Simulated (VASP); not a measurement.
# Ge4BC3 (Pm-3m) in VASP: single point with PBE

Aim: the single point of Ge4BC3 with PBE.

Everything below comes from runs of VASP 6.6.1. Logs are shortened: lines on timing, memory, paths and dates and some standing lists are left out, and cuts for length are marked.

### Step 1. The cell of the first run

Symmetry: Pm-3m, No. 221, cubic system. The conventional cell has a = 4.434 Å, b = 4.434 Å, c = 4.434 Å, α = 90.00°, β = 90.00°, γ = 90.00°. Within 2.9 Å of Ge (site symmetry 4/mmm) lie 2 B at 2.22 Å and 4 C at 2.22 Å. Ge (site symmetry m-3m) has 6 C at 2.22 Å within 2.9 Å. Within 2.9 Å of B (site symmetry m-3m) lie 6 Ge at 2.22 Å. C (site symmetry 4/mmm) has 6 Ge at 2.22 Å within 2.9 Å.

The cell was generated, and may not be a known phase.

### Step 2. Single point, PBE

INCAR reads:

```
PREC = Accurate ; ENCUT = 600
EDIFF = 1E-6 ; ISMEAR = 0
SIGMA = 0.2 ; LREAL = F
LASPH = T ; NELM = 120
ALGO = Normal ; ISIF = 2
LWAVE = F ; LCHARG = T
GGA = PE ; LELF = T
LVHAR = T ; NBANDS = 46
GGA_COMPAT = F
```

KPOINTS reads:

```
Automatic mesh
0
Gamma
  3 3 3
```

POSCAR reads:

```
Ge4BC3
1.0
    4.4335213356      0.0000000000      0.0000000000
    0.0000000000      4.4335213356      0.0000000000
    0.0000000000      0.0000000000      4.4335213356
Ge B C
4 1 3
Direct
    0.0000000000      0.5000000000      0.5000000000
    0.5000000000      0.0000000000      0.5000000000
    0.5000000000      0.5000000000      0.0000000000
    0.0000000000      0.0000000000      0.0000000000
    0.5000000000      0.5000000000      0.5000000000
    0.5000000000      0.0000000000      0.0000000000
    0.0000000000      0.5000000000      0.0000000000
    0.0000000000      0.0000000000      0.5000000000
```

Potentials or basis: VASP PAW PBE potentials, release 64 (Ge_d, B, C).

Command:

```sh
$ cat potpaw_PBE.64/Ge_d/POTCAR potpaw_PBE.64/B/POTCAR potpaw_PBE.64/C/POTCAR > POTCAR
$ mpirun -np 1 vasp_std > vasp.out
```

OUTCAR:

```text
PREC = Accurate
   ENCUT = 600
   EDIFF = 1E-6
   ISMEAR = 0
   LREAL = F
   LASPH = T
   NELM = 120
   ISIF = 2
   GGA = PE

 ion  position               nearest neighbor table
   1  0.000  0.500  0.500-   5 2.22   7 2.22   8 2.22   7 2.22   8 2.22   5 2.22
   2  0.500  0.000  0.500-   5 2.22   6 2.22   8 2.22   6 2.22   5 2.22   8 2.22
   3  0.500  0.500  0.000-   5 2.22   6 2.22   7 2.22   5 2.22   6 2.22   7 2.22
   4  0.000  0.000  0.000-   6 2.22   7 2.22   8 2.22   8 2.22   7 2.22   6 2.22
   5  0.500  0.500  0.500-   1 2.22   2 2.22   3 2.22   3 2.22   2 2.22   1 2.22
   6  0.500  0.000  0.000-   2 2.22   3 2.22   4 2.22   2 2.22   3 2.22   4 2.22
   7  0.000  0.500  0.000-   1 2.22   3 2.22   4 2.22   1 2.22   4 2.22   3 2.22
   8  0.000  0.000  0.500-   1 2.22   2 2.22   4 2.22   4 2.22   1 2.22   2 2.22

  LATTYP: Found a simple cubic cell.
 ALAT       =     4.4335213356

  Lattice vectors:

 A1 = (   4.4335213356,   0.0000000000,   0.0000000000)
 A2 = (   0.0000000000,   4.4335213356,   0.0000000000)
 A3 = (   0.0000000000,   0.0000000000,   4.4335213356)

Analysis of symmetry for initial positions (statically):
=====================================================================
 Subroutine PRICEL returns:
 Original cell was already a primitive cell.

 Routine SETGRP: Setting up the symmetry group for a
 simple cubic supercell.

 Subroutine GETGRP returns: Found 48 space group operations
 (whereof 48 operations were pure point group operations)
 out of a pool of 48 trial point group operations.

The static configuration has the point symmetry O_h .

Analysis of symmetry for dynamics (positions and initial velocities):
=====================================================================
 Subroutine PRICEL returns:
 Original cell was already a primitive cell.

 Routine SETGRP: Setting up the symmetry group for a
 simple cubic supercell.

 Subroutine GETGRP returns: Found 48 space group operations
 (whereof 48 operations were pure point group operations)
 out of a pool of 48 trial point group operations.

The dynamic configuration has the point symmetry O_h .

 Subroutine INISYM returns: Found 48 space group operations
 (whereof 48 operations are pure point group operations),
 and found     1 'primitive' translations

----------------------------------------------------------------------------------------

                                     Primitive cell

  volume of cell :      87.1458

  direct lattice vectors                    reciprocal lattice vectors
     4.433521336  0.000000000  0.000000000     0.225554345  0.000000000  0.000000000
     0.000000000  4.433521336  0.000000000     0.000000000  0.225554345  0.000000000
     0.000000000  0.000000000  4.433521336     0.000000000  0.000000000  0.225554345

  length of vectors
     4.433521336  4.433521336  4.433521336     0.225554345  0.225554345  0.225554345

  position of ions in fractional coordinates (direct lattice)
     0.000000000  0.500000000  0.500000000
     0.500000000  0.000000000  0.500000000
     0.500000000  0.500000000  0.000000000
     0.000000000  0.000000000  0.000000000
     0.500000000  0.500000000  0.500000000
     0.500000000  0.000000000  0.000000000
     0.000000000  0.500000000  0.000000000
     0.000000000  0.000000000  0.500000000

  ion indices of the primitive-cell ions
   primitive index   ion index
                 1           1
                 2           2
                 3           3
                 4           4
                 5           5
                 6           6
                 7           7
                 8           8

----------------------------------------------------------------------------------------

 KPOINTS: Automatic mesh

Automatic generation of k-mesh.
 Grid dimensions read from file:
 generate k-points for:    3    3    3

 Generating k-lattice:

  Cartesian coordinates                     Fractional coordinates (reciprocal lattice)
     0.075184782  0.000000000  0.000000000     0.333333333  0.000000000  0.000000000
     0.000000000  0.075184782  0.000000000     0.000000000  0.333333333  0.000000000
     0.000000000  0.000000000  0.075184782     0.000000000  0.000000000  0.333333333

  Length of vectors
     0.075184782  0.075184782  0.075184782

  Shift w.r.t. Gamma in fractional coordinates (k-lattice)
     0.000000000  0.000000000  0.000000000

 Subroutine IBZKPT returns following result:
 ===========================================

 Found      4 irreducible k-points:

 Following reciprocal coordinates:
            Coordinates               Weight
  0.000000  0.000000  0.000000      1.000000
  0.333333  0.000000  0.000000      6.000000
  0.333333  0.333333  0.000000     12.000000
  0.333333  0.333333  0.333333      8.000000
   k-points           NKPTS =      4   k-points in BZ     NKDIM =      4   number of bands    NBANDS=     46
   number of dos      NEDOS =    301   number of ions     NIONS =      8
   total plane-waves  NPLWV =  46656
   dimension x,y,z NGX =    36 NGY =   36 NGZ =   36
   dimension x,y,z NGXF=    72 NGYF=   72 NGZF=   72
   ions per type =               4   1   3
   NGX,Y,Z   is equivalent  to a cutoff of  13.50, 13.50, 13.50 a.u.
   NGXF,Y,Z  is equivalent  to a cutoff of  27.00, 27.00, 27.00 a.u.
 SYSTEM =  unknown system
   PREC   = accura    normal or accurate (medium, high low for compatibility)
   ISTART =      0    job   : 0-new  1-cont  2-samecut
   ICHARG =      2    charge: 1-file 2-atom 10-const
   ISPIN  =      1    spin polarized calculation?
   LNONCOLLINEAR =      F non collinear calculations
   LSORBIT =      F    spin-orbit coupling
   LASPH  =      T    aspherical Exc in radial PAW
   ENCUT  =  600.0 eV  44.10 Ry    6.64 a.u.   8.85  8.85  8.85*2*pi/ulx,y,z
   NELM   =    120;   NELMIN=  2; NELMDL= -5     # of ELM steps
   EDIFF  = 0.1E-05   stopping-criterion for ELM
   LREAL  =      F    real-space projection
   EDIFFG = 0.1E-04   stopping-criterion for IOM
   NSW    =      0    number of steps for IOM
   IBRION =     -1    ionic relax: 0-MD 1-quasi-New 2-CG
   NFREE  =      0    steps in history (QN), initial steepest desc. (CG)
   ISIF   =      2    stress and relaxation
   ISYM   =      2    0-nonsym 1-usesym 2-fastsym
   POTIM  = 0.5000    time-step for ionic-motion
   TEBEG  =    0.0;   TEEND  =   0.0 temperature during run
   PSTRESS=    0.0 pullay stress
   NELECT =      71.0000    total number of electrons
   NUPDOWN=      -1.0000    fix difference up-down
   EMIN   =  10.00;   EMAX   =-10.00  energy-range for DOS
   EFERMI =   0.00;   METHOD = LEGACY
   ISMEAR =     0;   SIGMA  =   0.20  broadening in eV -4-tet -1-fermi 0-gaus
   EFERMI_NEDOS =   21; number of points for ismear=-14 and -15
   IALGO  =     38    algorithm
   IMIX   =      4    mixing-type and parameters
     AMIX     =   0.40;   BMIX     =  1.00
     AMIX_MAG =   1.60;   BMIX_MAG =  1.00
  volume/ion in A,a.u.               =      10.89        73.51
  Fermi-wavevector in a.u.,A,eV,Ry     =   1.529016  2.889422 31.808940  2.337891
  Thomas-Fermi vector in A             =   2.636695
   LORBIT       =      0    0 simple, 1 ext, 2 COOP (PROOUT), +10 PAW based schemes
   GGA     = PE    functional components
   LHFCALC =     F    Hartree Fock is set to
   AEXX    =    0.0000 exact exchange contribution
   IVDW    =     0    specifies the selected vdW correction
   LEPSILON=     F    determine dielectric tensor
   LRPA    =     F    only Hartree local field effects (RPA)
 non-spin polarized calculation
 Gauss-broadening in eV      SIGMA  =   0.20
  energy-cutoff  :      600.00
  volume of cell :       87.15
 maximum number of plane-waves:      2945
 NGX is ok and might be reduce to    36

 number of electron      71.0000021 magnetization

 Free energy of the ion-electron system (eV)
  ---------------------------------------------------
  ext. energy  EPLUGINS =         0.00000000
  ---------------------------------------------------
  free energy    TOTEN  =       -43.27574666 eV

  energy without entropy =      -43.20198681  energy(sigma->0) =      -43.23886673

 E-fermi :   8.7577     XC(G=0): -12.4967

 val. band max:        8.6476681102   @ k =   0.0000   0.0000   0.0000
 cond. band min:       8.7995215146   @ k =   0.3333   0.3333   0.3333
 fundamental gap:      0.1518534045
 Fermi energy:         8.7577253520

 k-point     1 :       0.0000    0.0000    0.0000
  band No.  band energies     occupation
      1     -16.3277      2.00000
      2     -16.3277      2.00000
      3     -16.2775      2.00000
      4     -16.2729      2.00000
      5     -16.2729      2.00000
      6     -16.2729      2.00000
[... 38 lines left out ...]
     45      18.8064      0.00000
     46      18.8065      0.00000

 k-point     2 :       0.3333    0.0000    0.0000
  band No.  band energies     occupation
      1     -16.3070      2.00000
      2     -16.2982      2.00000
      3     -16.2674      2.00000
      4     -16.2578      2.00000
      5     -16.2483      2.00000
      6     -16.2483      2.00000
[... 38 lines left out ...]
     45      16.4273      0.00000
     46      16.4341      0.00000

 k-point     3 :       0.3333    0.3333    0.0000
  band No.  band energies     occupation
      1     -16.2900      2.00000
      2     -16.2804      2.00000
      3     -16.2526      2.00000
      4     -16.2475      2.00000
      5     -16.2456      2.00000
      6     -16.2412      2.00000
[... 38 lines left out ...]
     45      16.2163      0.00000
     46      16.3776      0.00000

 k-point     4 :       0.3333    0.3333    0.3333
  band No.  band energies     occupation
      1     -16.2782      2.00000
      2     -16.2782      2.00000
      3     -16.2531      2.00000
      4     -16.2480      2.00000
      5     -16.2480      2.00000
      6     -16.2434      2.00000
[... 38 lines left out ...]
     45      15.0317      0.00000
     46      15.2325      0.00000

------------------------ aborting loop because EDIFF is reached ----------------------------------------

  FORCE on cell =-STRESS in cart. coord.  units (eV):
  Direction    XX          YY          ZZ          XY          YZ          ZX
  --------------------------------------------------------------------------------------
  -------------------------------------------------------------------------------------
  Total        0.0042913      0.0042913      0.0042913     -0.0000000      0.0000000     -0.0000000
  in kB        0.0788950      0.0788950      0.0788950     -0.0000000      0.0000000     -0.0000000
  external PRESSURE =       0.0788950 kB  Pullay stress =       0.0000000 kB

 VOLUME and BASIS-vectors are now :
 -----------------------------------------------------------------------------
  energy-cutoff  :      600.00
  volume of cell :       87.15
      direct lattice vectors                 reciprocal lattice vectors
     4.433521336  0.000000000  0.000000000     0.225554345  0.000000000  0.000000000
     0.000000000  4.433521336  0.000000000     0.000000000  0.225554345  0.000000000
     0.000000000  0.000000000  4.433521336     0.000000000  0.000000000  0.225554345

 POSITION                                       TOTAL-FORCE (eV/Angst)
 -----------------------------------------------------------------------------------
      0.00000      2.21676      2.21676         0.000000      0.000000      0.000000
      2.21676      0.00000      2.21676         0.000000      0.000000      0.000000
      2.21676      2.21676      0.00000         0.000000      0.000000      0.000000
      0.00000      0.00000      0.00000         0.000000      0.000000      0.000000
      2.21676      2.21676      2.21676         0.000000      0.000000      0.000000
      2.21676      0.00000      0.00000         0.000000      0.000000      0.000000
      0.00000      2.21676      0.00000         0.000000      0.000000      0.000000
      0.00000      0.00000      2.21676         0.000000      0.000000      0.000000
 -----------------------------------------------------------------------------------
    total drift:                                0.000000      0.000000      0.000000

  FREE ENERGIE OF THE ION-ELECTRON SYSTEM (eV)
  ---------------------------------------------------
  free  energy   TOTEN  =       -43.2757466550 eV

  energy  without entropy=      -43.2019868104  energy(sigma->0) =      -43.23886673
```

Wall time 26 s (1 thread of Intel Xeon 8481C, shared host); peak memory 0.21 GiB.

Results:

```
Free energy            : -43.2757 eV
Pressure               : 0.0 GPa
Band gap on the k mesh : zero (an odd number of electrons rules out a gap without spin polarisation)
```

Caveat: the k points lie up to 0.47 Å⁻¹ apart, too coarse for converged energies and pressures of a metal; an odd number of electrons without spin polarisation forces a metal; a magnetic or distorted state may lie lower.

The gap in the log of VASP goes by the Fermi energy; the results here count the filled bands.